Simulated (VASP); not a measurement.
Li2AlO2: single point with PBE

Crystal: Li2AlO2.

```
Li Al O
1.0
     1.41478    0.81682    7.56062
    -1.41478    0.81682    7.56062
     0.00000   -1.63365    7.56062
Li Al O
2 1 2
Direct
  0.43906 0.43906 0.43906
  0.56094 0.56094 0.56094
  0.00000 0.00000 0.00000
  0.28802 0.28802 0.28802
  0.71198 0.71198 0.71198
```

```
Program             : VASP 6.6.1
Task                : single point
Functional          : PBE
Potentials or basis : VASP PAW PBE potentials, release 64 (Li_sv, Al, O)
Cutoff              : 750 eV
k mesh              : 6 × 6 × 6
Occupations         : gaussian, width 0.2 eV
Spin                : no spin polarisation
```

```yaml
Pressure: -0.1 GPa
Largest_force: 0.003 eV/Å
Band_gap_on_the_k_mesh: zero (an odd number of electrons rules out a gap without spin polarisation)
```

Forces in eV/Å, atoms in the order of the input:
```
Li   0.000  0.000 -0.003
Li   0.000  0.000  0.003
Al   0.000  0.000  0.000
O    0.000  0.000  0.003
O    0.000  0.000 -0.003
```

Stress tensor (GPa, compression positive):
```
-0.07  0.00  0.00
 0.00 -0.07  0.00
 0.00  0.00 -0.27
```

Levels at points of the mesh, in eV from the Fermi level:
```csv
k point,band 9,band 10,band 11,band 12,band 13,band 14
"(0.00, 0.00, 0.00)",-4.62,-4.62,-2.42,2.31,3.45,4.66
"(0.50, 0.00, 0.00)",-5.76,-5.30,1.91,3.14,3.96,5.22
"(0.50, 0.50, 0.00)",-5.71,-5.30,1.38,3.34,4.76,5.50
"(0.50, 0.50, 0.50)",-4.62,-4.62,-2.11,1.60,3.88,5.10
```

It took 4.8 min on 1 thread of Intel Xeon 8481C, on a shared host, peak memory 0.67 GiB.

Caveat: the k points lie up to 0.43 Å⁻¹ apart, too coarse for converged energies and pressures of a metal.
